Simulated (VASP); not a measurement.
# AlHg6 (Pm-3m) in VASP: further runs

Runs on AlHg6. Level: PBE. Tasks: single point, relaxation of cell and atoms.

Everything below comes from runs of VASP 6.6.1. Logs are shortened: lines on timing, memory, paths and dates and some standing lists are left out, and cuts for length are marked.

### Step 1. The cell of the first run

Symmetry: Pm-3m, No. 221, cubic system. Conventional cell: a = 5.884 Å, b = 5.884 Å, c = 5.884 Å, α = 90.00°, β = 90.00°, γ = 90.00°. Al (site symmetry m-3m) has 24 Hg at 4.34 Å and 6 Al at 5.88 Å within 5.9 Å. Within 3.2 Å of Hg (site symmetry 4mm) lie 5 Hg at 2.41 to 2.47 Å.

The cell was generated, and may not be a known phase.

### Step 2. Single point, PBE

INCAR

```
ALGO = Normal
EDIFF = 1E-6
ENCUT = 500
GGA = PE
GGA_COMPAT = F
ISIF = 2
ISMEAR = 0
LASPH = T
LCHARG = F
LREAL = F
LWAVE = F
NBANDS = 46
NELM = 120
PREC = Accurate
SIGMA = 0.1
```

KPOINTS

```
k-points
0
Gamma
  4 4 4
```

POSCAR

```
AlHg6
1.0
    5.8836185300      0.0000000000      0.0000000000
    0.0000000000      5.8836185300      0.0000000000
    0.0000000000      0.0000000000      5.8836185300
Al Hg
1 6
Direct
    0.0000000000      0.0000000000      0.0000000000
    0.2099999900      0.5000000000      0.5000000000
    0.5000000000      0.2099999900      0.5000000000
    0.7900000100      0.5000000000      0.5000000000
    0.5000000000      0.7900000100      0.5000000000
    0.5000000000      0.5000000000      0.2099999900
    0.5000000000      0.5000000000      0.7900000100
```

Potentials or basis: VASP PAW PBE potentials, release 64 (Al, Hg).

Started as:

```sh
$ cat potpaw_PBE.64/Al/POTCAR potpaw_PBE.64/Hg/POTCAR > POTCAR
$ mpirun -np 1 vasp_std > vasp.out
```

OUTCAR:

```text
EDIFF = 1E-6
   ENCUT = 500
   GGA = PE
   ISIF = 2
   ISMEAR = 0
   LASPH = T
   LREAL = F
   NELM = 120
   PREC = Accurate

 ion  position               nearest neighbor table
   1  0.000  0.000  0.000-
   2  0.210  0.500  0.500-   3 2.41   5 2.41   6 2.41   7 2.41   4 2.47   4 3.41
   3  0.500  0.210  0.500-   2 2.41   4 2.41   6 2.41   7 2.41   5 2.47   5 3.41
   4  0.790  0.500  0.500-   3 2.41   5 2.41   6 2.41   7 2.41   2 2.47   2 3.41
   5  0.500  0.790  0.500-   2 2.41   4 2.41   6 2.41   7 2.41   3 2.47   3 3.41
   6  0.500  0.500  0.210-   2 2.41   3 2.41   4 2.41   5 2.41   7 2.47   7 3.41
   7  0.500  0.500  0.790-   2 2.41   3 2.41   4 2.41   5 2.41   6 2.47   6 3.41

  LATTYP: Found a simple cubic cell.
 ALAT       =     5.8836185300

  Lattice vectors:

 A1 = (   5.8836185300,   0.0000000000,   0.0000000000)
 A2 = (   0.0000000000,   5.8836185300,   0.0000000000)
 A3 = (   0.0000000000,   0.0000000000,   5.8836185300)

Analysis of symmetry for initial positions (statically):
=====================================================================
 Subroutine PRICEL returns:
 Original cell was already a primitive cell.

 Routine SETGRP: Setting up the symmetry group for a
 simple cubic supercell.

 Subroutine GETGRP returns: Found 48 space group operations
 (whereof 48 operations were pure point group operations)
 out of a pool of 48 trial point group operations.

The static configuration has the point symmetry O_h .

Analysis of symmetry for dynamics (positions and initial velocities):
=====================================================================
 Subroutine PRICEL returns:
 Original cell was already a primitive cell.

 Routine SETGRP: Setting up the symmetry group for a
 simple cubic supercell.

 Subroutine GETGRP returns: Found 48 space group operations
 (whereof 48 operations were pure point group operations)
 out of a pool of 48 trial point group operations.

The dynamic configuration has the point symmetry O_h .

 Subroutine INISYM returns: Found 48 space group operations
 (whereof 48 operations are pure point group operations),
 and found     1 'primitive' translations

----------------------------------------------------------------------------------------

                                     Primitive cell

  volume of cell :     203.6730

  direct lattice vectors                    reciprocal lattice vectors
     5.883618530  0.000000000  0.000000000     0.169963432  0.000000000  0.000000000
     0.000000000  5.883618530  0.000000000     0.000000000  0.169963432  0.000000000
     0.000000000  0.000000000  5.883618530     0.000000000  0.000000000  0.169963432

  length of vectors
     5.883618530  5.883618530  5.883618530     0.169963432  0.169963432  0.169963432

  position of ions in fractional coordinates (direct lattice)
     0.000000000  0.000000000  0.000000000
     0.209999990  0.500000000  0.500000000
     0.500000000  0.209999990  0.500000000
     0.790000010  0.500000000  0.500000000
     0.500000000  0.790000010  0.500000000
     0.500000000  0.500000000  0.209999990
     0.500000000  0.500000000  0.790000010

  ion indices of the primitive-cell ions
   primitive index   ion index
                 1           1
                 2           2
                 3           3
                 4           4
                 5           5
                 6           6
                 7           7

----------------------------------------------------------------------------------------

 KPOINTS: k-points

Automatic generation of k-mesh.
 Grid dimensions read from file:
 generate k-points for:    4    4    4

 Generating k-lattice:

  Cartesian coordinates                     Fractional coordinates (reciprocal lattice)
     0.042490858  0.000000000  0.000000000     0.250000000  0.000000000  0.000000000
     0.000000000  0.042490858  0.000000000     0.000000000  0.250000000  0.000000000
     0.000000000  0.000000000  0.042490858     0.000000000  0.000000000  0.250000000

  Length of vectors
     0.042490858  0.042490858  0.042490858

  Shift w.r.t. Gamma in fractional coordinates (k-lattice)
     0.000000000  0.000000000  0.000000000

 Subroutine IBZKPT returns following result:
 ===========================================

 Found     10 irreducible k-points:

 Following reciprocal coordinates:
            Coordinates               Weight
  0.000000  0.000000  0.000000      1.000000
  0.250000  0.000000  0.000000      6.000000
  0.500000  0.000000  0.000000      3.000000
  0.250000  0.250000  0.000000     12.000000
  0.500000  0.250000  0.000000     12.000000
  0.500000  0.500000  0.000000      3.000000
  0.250000  0.250000  0.250000      8.000000
  0.500000  0.250000  0.250000     12.000000
  0.500000  0.500000  0.250000      6.000000
  0.500000  0.500000  0.500000      1.000000
   k-points           NKPTS =     10   k-points in BZ     NKDIM =     10   number of bands    NBANDS=     46
   number of dos      NEDOS =    301   number of ions     NIONS =      7
   total plane-waves  NPLWV = 110592
   dimension x,y,z NGX =    48 NGY =   48 NGZ =   48
   dimension x,y,z NGXF=    96 NGYF=   96 NGZF=   96
   ions per type =               1   6
   NGX,Y,Z   is equivalent  to a cutoff of  13.56, 13.56, 13.56 a.u.
   NGXF,Y,Z  is equivalent  to a cutoff of  27.13, 27.13, 27.13 a.u.
 SYSTEM =  unknown system
   PREC   = accura    normal or accurate (medium, high low for compatibility)
   ISTART =      0    job   : 0-new  1-cont  2-samecut
   ICHARG =      2    charge: 1-file 2-atom 10-const
   ISPIN  =      1    spin polarized calculation?
   LNONCOLLINEAR =      F non collinear calculations
   LSORBIT =      F    spin-orbit coupling
   LASPH  =      T    aspherical Exc in radial PAW
   ENCUT  =  500.0 eV  36.75 Ry    6.06 a.u.  10.73 10.73 10.73*2*pi/ulx,y,z
   NELM   =    120;   NELMIN=  2; NELMDL= -5     # of ELM steps
   EDIFF  = 0.1E-05   stopping-criterion for ELM
   LREAL  =      F    real-space projection
   EDIFFG = 0.1E-04   stopping-criterion for IOM
   NSW    =      0    number of steps for IOM
   IBRION =     -1    ionic relax: 0-MD 1-quasi-New 2-CG
   NFREE  =      0    steps in history (QN), initial steepest desc. (CG)
   ISIF   =      2    stress and relaxation
   ISYM   =      2    0-nonsym 1-usesym 2-fastsym
   POTIM  = 0.5000    time-step for ionic-motion
   TEBEG  =    0.0;   TEEND  =   0.0 temperature during run
   PSTRESS=    0.0 pullay stress
   NELECT =      75.0000    total number of electrons
   NUPDOWN=      -1.0000    fix difference up-down
   EMIN   =  10.00;   EMAX   =-10.00  energy-range for DOS
   EFERMI =   0.00;   METHOD = LEGACY
   ISMEAR =     0;   SIGMA  =   0.10  broadening in eV -4-tet -1-fermi 0-gaus
   EFERMI_NEDOS =   21; number of points for ismear=-14 and -15
   IALGO  =     38    algorithm
   IMIX   =      4    mixing-type and parameters
     AMIX     =   0.40;   BMIX     =  1.00
     AMIX_MAG =   1.60;   BMIX_MAG =  1.00
  volume/ion in A,a.u.               =      29.10       196.35
  Fermi-wavevector in a.u.,A,eV,Ry     =   1.173413  2.217428 18.733823  1.376897
  Thomas-Fermi vector in A             =   2.309826
   LORBIT       =      0    0 simple, 1 ext, 2 COOP (PROOUT), +10 PAW based schemes
   GGA     = PE    functional components
   LHFCALC =     F    Hartree Fock is set to
   AEXX    =    0.0000 exact exchange contribution
   IVDW    =     0    specifies the selected vdW correction
   LEPSILON=     F    determine dielectric tensor
   LRPA    =     F    only Hartree local field effects (RPA)
 non-spin polarized calculation
 Gauss-broadening in eV      SIGMA  =   0.10
  energy-cutoff  :      500.00
  volume of cell :      203.67
 maximum number of plane-waves:      5232
 NGX is ok and might be reduce to    48

 number of electron      74.9999990 magnetization

 Free energy of the ion-electron system (eV)
  ---------------------------------------------------
  ext. energy  EPLUGINS =         0.00000000
  ---------------------------------------------------
  free energy    TOTEN  =        13.23305196 eV

  energy without entropy =       13.24935832  energy(sigma->0) =       13.24120514

 E-fermi :   2.2897     XC(G=0):  -9.0318

 val. band max:        2.1633240324   @ k =   0.5000   0.2500   0.0000
 cond. band min:       2.2922794790   @ k =   0.5000   0.2500   0.2500
 fundamental gap:      0.1289554465
 Fermi energy:         2.2897486423

 k-point     1 :       0.0000    0.0000    0.0000
  band No.  band energies     occupation
      1     -12.4034      2.00000
      2      -9.3229      2.00000
      3      -9.3229      2.00000
      4      -9.3229      2.00000
      5      -8.7282      2.00000
      6      -8.7282      2.00000
[... 38 lines left out ...]
     45       7.0549      0.00000
     46       7.0549      0.00000

 k-point     2 :       0.2500    0.0000    0.0000
  band No.  band energies     occupation
      1     -12.2195      2.00000
      2      -9.5702      2.00000
      3      -9.2624      2.00000
      4      -9.2624      2.00000
      5      -8.8583      2.00000
      6      -8.8583      2.00000
[... 38 lines left out ...]
     45       5.7969      0.00000
     46       7.8303      0.00000

 k-point     3 :       0.5000    0.0000    0.0000
  band No.  band energies     occupation
      1     -11.9923      2.00000
      2      -9.8663      2.00000
      3      -9.1136      2.00000
      4      -9.1136      2.00000
      5      -9.0656      2.00000
      6      -9.0656      2.00000
[... 332 lines left out ...]
     45       7.5173      0.00000
     46       8.7343      0.00000

 k-point    10 :       0.5000    0.5000    0.5000
  band No.  band energies     occupation
      1     -10.7915      2.00000
      2      -9.4662      2.00000
      3      -9.4662      2.00000
      4      -9.4662      2.00000
      5      -9.4140      2.00000
      6      -9.4140      2.00000
[... 38 lines left out ...]
     45       7.5539      0.00000
     46       7.5539      0.00000

------------------------ aborting loop because EDIFF is reached ----------------------------------------

  FORCE on cell =-STRESS in cart. coord.  units (eV):
  Direction    XX          YY          ZZ          XY          YZ          ZX
  --------------------------------------------------------------------------------------
  -------------------------------------------------------------------------------------
  Total       58.9308090     58.9308090     58.9308090     -0.0000000     -0.0000000      0.0000000
  in kB      463.5744211    463.5744211    463.5744211     -0.0000000     -0.0000000      0.0000000
  external PRESSURE =     463.5744211 kB  Pullay stress =       0.0000000 kB

 VOLUME and BASIS-vectors are now :
 -----------------------------------------------------------------------------
  energy-cutoff  :      500.00
  volume of cell :      203.67
      direct lattice vectors                 reciprocal lattice vectors
     5.883618530  0.000000000  0.000000000     0.169963432  0.000000000  0.000000000
     0.000000000  5.883618530  0.000000000     0.000000000  0.169963432  0.000000000
     0.000000000  0.000000000  5.883618530     0.000000000  0.000000000  0.169963432

 POSITION                                       TOTAL-FORCE (eV/Angst)
 -----------------------------------------------------------------------------------
      0.00000      0.00000      0.00000        -0.000000      0.000000     -0.000000
      1.23556      2.94181      2.94181       -12.934392      0.000000     -0.000000
      2.94181      1.23556      2.94181        -0.000000    -12.934392     -0.000000
      4.64806      2.94181      2.94181        12.934392      0.000000     -0.000000
      2.94181      4.64806      2.94181        -0.000000     12.934392     -0.000000
      2.94181      2.94181      1.23556        -0.000000      0.000000    -12.934392
      2.94181      2.94181      4.64806        -0.000000      0.000000     12.934392
 -----------------------------------------------------------------------------------
    total drift:                                0.000000     -0.000000     -0.000000

  FREE ENERGIE OF THE ION-ELECTRON SYSTEM (eV)
  ---------------------------------------------------
  free  energy   TOTEN  =        13.2330519593 eV

  energy  without entropy=       13.2493583247  energy(sigma->0) =       13.24120514
```

It took 3.2 min on 1 thread of Intel Xeon 8259CL, shared host; peak memory 0.34 GiB.

What came out:

- Free energy: 13.2331 eV
- Pressure: 46.4 GPa
- Largest force: 12.934 eV/Å
- Band gap on the k mesh: zero (an odd number of electrons rules out a gap without spin polarisation)

Forces on the atoms (eV/Å):
```
Al    0.000   0.000   0.000
Hg  -12.934   0.000   0.000
Hg    0.000 -12.934   0.000
Hg   12.934   0.000   0.000
Hg    0.000  12.934   0.000
Hg    0.000   0.000 -12.934
Hg    0.000   0.000  12.934
```

Caveat: the cell stands under pressure; spin-orbit coupling is left out, which moves the levels of the heavy elements; forces of over 1 eV/Å act on the atoms, so gaps and moduli don't describe the material at rest.

### Step 3. Single point, PBE

This run uses another cell than the first one, of 55.12 Å³/atom.

INCAR

```
ALGO = Normal ; EDIFF = 1E-6
ENCUT = 500 ; GGA = PE
GGA_COMPAT = False ; ISIF = 2
ISMEAR = 0 ; LASPH = True
LCHARG = False ; LREAL = False
LWAVE = False ; NBANDS = 46
NELM = 120 ; PREC = Accurate
SIGMA = 0.1
```

KPOINTS is that of step 2.

POSCAR

```
AlHg6
1.0
    7.2798874630      0.0000000000      0.0000000000
    0.0000000000      7.2798874630      0.0000000000
    0.0000000000      0.0000000000      7.2798874630
Al Hg
1 6
Direct
    0.0000000000      0.0000000000      0.0000000000
    0.1953184855      0.5000000000      0.5000000000
    0.5000000000      0.1953184855      0.5000000000
    0.8046815145      0.5000000000      0.5000000000
    0.5000000000      0.8046815145      0.5000000000
    0.5000000000      0.5000000000      0.1953184855
    0.5000000000      0.5000000000      0.8046815145
```

Potentials or basis: VASP PAW PBE potentials, release 64 (Al, Hg).

Started as:

```sh
$ cat potpaw_PBE.64/Al/POTCAR potpaw_PBE.64/Hg/POTCAR > POTCAR
$ mpirun -np 1 vasp_std > vasp.out
```

Wall time 5.4 min (1 thread of Intel Xeon 8259CL, shared host); peak memory 0.48 GiB.

It converged, with:

```yaml
Free_energy: -0.9213 eV
Pressure: 0.2 GPa
Largest_force: 0.011 eV/Å
Band_gap_on_the_k_mesh: zero (an odd number of electrons rules out a gap without spin polarisation)
```

Forces on the atoms (eV/Å):
```
Al   0.000  0.000  0.000
Hg  -0.011  0.000  0.000
Hg   0.000 -0.011  0.000
Hg   0.011  0.000  0.000
Hg   0.000  0.011  0.000
Hg   0.000  0.000 -0.011
Hg   0.000  0.000  0.011
```

Levels at points of the mesh, in eV from the Fermi level:
```tsv
k point	band 35	band 36	band 37	band 38	band 39	band 40
(0.00, 0.00, 0.00)	-2.71	-2.71	-2.71	-0.47	0.44	0.44
(0.50, 0.00, 0.00)	-2.49	-2.49	-2.02	0.21	0.21	0.40
(0.50, 0.50, 0.00)	-2.77	-2.29	0.28	0.28	0.36	0.45
(0.50, 0.50, 0.50)	-4.34	-0.39	-0.39	-0.39	0.56	0.56
```

Caveat: spin-orbit coupling is left out, which moves the levels of the heavy elements.

### Step 4. Relaxation of cell and atoms, PBE

INCAR

```
SYSTEM = AlHg6
PREC = Accurate ; ENCUT = 500
EDIFF = 1E-7 ; ISMEAR = 0
SIGMA = 0.1 ; LREAL = .False.
LASPH = .True. ; NELM = 120
ALGO = Normal ; ISIF = 3
LWAVE = .False. ; LCHARG = .False.
GGA = PE ; IBRION = 2
NSW = 90 ; EDIFFG = -0.04
GGA_COMPAT = .False. ; NELMIN = 4
```

KPOINTS

```
Automatic mesh
0
Gamma
  4 4 4
  0 0 0
```

POSCAR

```
AlHg6
1.0
    5.8836185300      0.0000000000      0.0000000000
    0.0000000000      5.8836185300      0.0000000000
    0.0000000000      0.0000000000      5.8836185300
Al Hg
1 6
Direct
    0.0000000000      0.0000000000      0.0000000000
    0.2099999900      0.5000000000      0.5000000000
    0.5000000000      0.2099999900      0.5000000000
    0.7900000100      0.5000000000      0.5000000000
    0.5000000000      0.7900000100      0.5000000000
    0.5000000000      0.5000000000      0.2099999900
    0.5000000000      0.5000000000      0.7900000100
```

Started as:

```sh
$ cat potpaw_PBE.64/Al/POTCAR potpaw_PBE.64/Hg/POTCAR > POTCAR
$ mpirun -np 1 vasp_std > vasp.out
```

Run time: 48 min. Hardware: 1 thread of Intel Xeon 8259CL, shared host; peak memory 0.38 GiB.

Results (log left out):

```yaml
Free_energy: -0.7641 eV
Relaxed_volume: 54.62 Å³/atom
Relaxed_cell: a = 7.258 Å, b = 7.258 Å, c = 7.258 Å, α = 90.00°, β = 90.00°, γ = 90.00°
Space_group_after_relaxing_to_0.1_Å: Pm-3m (No. 221)
Pressure_after_relaxing: 0.0 GPa
Band_gap_on_the_k_mesh: zero (an odd number of electrons rules out a gap without spin polarisation)
```

Final structure:
```cif
data_structure
_symmetry_space_group_name_H-M 'P 1'
_symmetry_Int_Tables_number 1
_cell_length_a 7.2579
_cell_length_b 7.2579
_cell_length_c 7.2579
_cell_angle_alpha 90.000
_cell_angle_beta 90.000
_cell_angle_gamma 90.000
_cell_volume 382.33
loop_
_atom_site_label
_atom_site_type_symbol
_atom_site_fract_x
_atom_site_fract_y
_atom_site_fract_z
_atom_site_occupancy
Al1 Al 0.00000 0.00000 0.00000 1
Hg1 Hg 0.19513 0.50000 0.50000 1
Hg2 Hg 0.50000 0.19513 0.50000 1
Hg3 Hg 0.80487 0.50000 0.50000 1
Hg4 Hg 0.50000 0.80487 0.50000 1
Hg5 Hg 0.50000 0.50000 0.19513 1
Hg6 Hg 0.50000 0.50000 0.80487 1
```

Levels at points of the mesh, in eV from the Fermi level:
```tsv
k point	band 35	band 36	band 37	band 38	band 39	band 40
(0.00, 0.00, 0.00)	-2.70	-2.70	-2.70	-0.47	0.45	0.45
(0.50, 0.00, 0.00)	-2.48	-2.48	-2.02	0.22	0.22	0.41
(0.50, 0.50, 0.00)	-2.76	-2.27	0.29	0.29	0.35	0.46
(0.50, 0.50, 0.50)	-4.34	-0.40	-0.40	-0.40	0.62	0.62
```

Caveat: the volume moved by over 15 % at a fixed basis, so the end points are rough; spin-orbit coupling is left out, which moves the levels of the heavy elements.

### Step 5. Summary

| task | cell | gap on the mesh (eV) | pressure (GPa) | largest force (eV/Å) |
| --- | --- | --- | --- | --- |
| single point | a = 5.884 Å, 7 atoms, atomic positions A | none | 46.4 | 12.93 |
| single point | a = 7.280 Å, 7 atoms, atomic positions B | none | 0.2 | 0.01 |
| relaxation of cell and atoms | relaxed from a = 5.884 Å, 7 atoms, atomic positions A | none | 0.0 | - |

Alike in all rows: level PBE; potentials or basis VASP PAW PBE potentials, release 64 (Al, Hg); no spin polarisation; k mesh 4 × 4 × 4; cutoff (eV) 500; smearing gaussian 0.1 eV.

Caveats: spin-orbit coupling is left out, which moves the levels of the heavy elements; the cell stands under pressure (at least some runs); forces of over 1 eV/Å act on the atoms, so gaps and moduli don't describe the material at rest (at least some runs); the volume moved by over 15 % at a fixed basis, so the end points are rough (at least some runs).

Absolute energies hang on the potentials; compare differences alone.

The gap in the log of VASP goes by the Fermi energy; the results here count the filled bands.